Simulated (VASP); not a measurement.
# Al: single point with PBE

The system is Al, a slab with vacuum.

```xyz
1
Lattice="5.2351 0.0000 0.0000 -1.7450 4.9357 0.0000 0.0000 0.0000 26.8345" Properties=species:S:1:pos:R:3 pbc="T T T"
Al    2.6176    0.0000   17.0686
```

```json
{
 "Program": "VASP 6.6.1",
 "Task": "single point",
 "Functional": "PBE",
 "Potentials or basis": "VASP PAW PBE potentials, release 64 (Al)",
 "Cutoff": "400 eV",
 "k mesh": "5 × 5 × 1",
 "Occupations": "gaussian, width 0.1 eV",
 "Spin": "collinear spin",
 "Starting moments": "[1.0] μB"
}
```

The band gap on the k mesh is zero (filled and empty bands overlap). The net moment is 1.00 μB per cell. The site moments are Al +0.12 μB and the valence electrons inside the program's atomic spheres are Al 0.74.

Levels at points of the mesh, in eV from the Fermi level:
Spin up:
| k point | band 1 | band 2 | band 3 | band 4 | band 5 | band 6 | band 7 |
| --- | --- | --- | --- | --- | --- | --- | --- |
| (0.00, 0.00, 0.00) | -5.18 | -0.17 | 0.77 | 1.00 | 2.41 | 2.95 | 3.14 |
Spin down:
| k point | band 1 | band 2 | band 3 | band 4 |
| --- | --- | --- | --- | --- |
| (0.00, 0.00, 0.00) | -4.49 | 0.38 | 1.60 | 1.83 |

It took 3.2 min on 1 thread of Intel Xeon 8481C (shared host), peak memory 0.71 GiB.
